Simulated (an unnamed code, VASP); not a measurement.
# One calculation of ZnS, two programs

```
CELL_PARAMETERS angstrom
0.00000 2.70200 2.70200
2.70200 0.00000 2.70200
2.70200 2.70200 0.00000
ATOMIC_POSITIONS crystal
Zn 0.75000 0.75000 0.75000
S 0.00000 0.00000 0.00000
```

Alike in both runs: task relaxation of cell and atoms; functional PBEsol; k mesh 16 × 16 × 16; occupations fermi-dirac, width 0.08 eV; no spin polarisation.

|  | VASP | unnamed code |
| --- | --- | --- |
| version | VASP 6.6.1 | unnamed code |
| potentials or method | VASP PAW PBE potentials, release 64 (Zn, S) | PAW with the unnamed code's default frozen-core files, scalar-relativistic |
| plane-wave cutoff (eV) | 600 | 420 |
| valence electrons in the cell | 18 | 18 |

The unnamed code gave:

| Quantity | Value |
| --- | --- |
| relaxed volume (Å³/atom) | 19.20 |
| relaxed length of the cell vector where the two differ most in proportion (Å) | 3.787 |

Q: What did VASP give for the same quantities?

A: Relaxed volume (Å³/atom): 19.27; relaxed length of the cell vector where the two differ most in proportion (Å): 3.791.

VASP's potentials were made for PBE, not for PBEsol.

Time and hardware:

- unnamed code: 32 s of wall time on 1 thread of an Arm Neoverse V1, started by `dft run input.yaml --threads 1 --pin off --max-ram 3072MiB --backend cpu --events-out ev --progress --plain --runs-dir out`.

Each run was timed once on a shared host, so it is rough. The unnamed code's time covers its whole relaxation, of 4 steps. The unnamed code was a development build.
